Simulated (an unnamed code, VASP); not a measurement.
# One calculation of TiC, two programs

```
Ti C
1.0
     0.00000    2.22892    2.13154
     2.22892    0.00000    2.13154
     2.22892    2.22892    0.00000
Ti C
1 1
Direct
  0.00000 0.00000 0.00000
  0.50000 0.50000 0.50000
```

Change from the starting cell: strain +0.030 along x and y, -0.015 along z, atoms carried along.

Alike in both runs: task single point; functional r2SCAN; k mesh 18 × 18 × 18; occupations gaussian, width 0.15 eV; no spin polarisation.

|  | VASP | unnamed code |
| --- | --- | --- |
| version | VASP 6.6.1 | unnamed code |
| potentials or method | VASP PAW PBE potentials, release 64 (Ti_sv, C) | scalar-relativistic, plane waves, PAW |
| plane-wave cutoff (eV) | 520 | 500 |
| valence electrons in the cell | 16 | 16 |

The unnamed code gave:

```
gap on the k mesh at the Fermi level (eV)                     : none
pressure (GPa)                                                : -9.7
traceless stress, the component that is largest in VASP (GPa) : 10.51
```

What did VASP give for the same quantities?

gap on the k mesh at the Fermi level (eV): none; pressure (GPa): -8.9; traceless stress, the component that is largest in VASP (GPa): 10.67.

VASP's potentials were made for PBE, not for r2SCAN. A gap of «none» marks a metal or a gap that the smearing closes. The functional is the same, so the differences come from potentials, cutoffs and numerics.

Run times:

|  | VASP | unnamed code |
| --- | --- | --- |
| wall time | not given | 11 s |
| run on | 1 core | 1 thread |
| processor | AMD EPYC 9R45 (Zen 5) | Intel Xeon at 2.7 GHz |
| launch command | `mpirun -np 1 vasp_std > vasp.out` | `dft run input.yaml --threads 1 --pin off --max-ram 2560MiB --backend cpu --events-out ev --progress --plain --runs-dir out` |

Each run was timed once on a host shared with other jobs, which can slow it. A time includes anything else that the run computed. The unnamed code was a development build. These times show the scale of the cost.
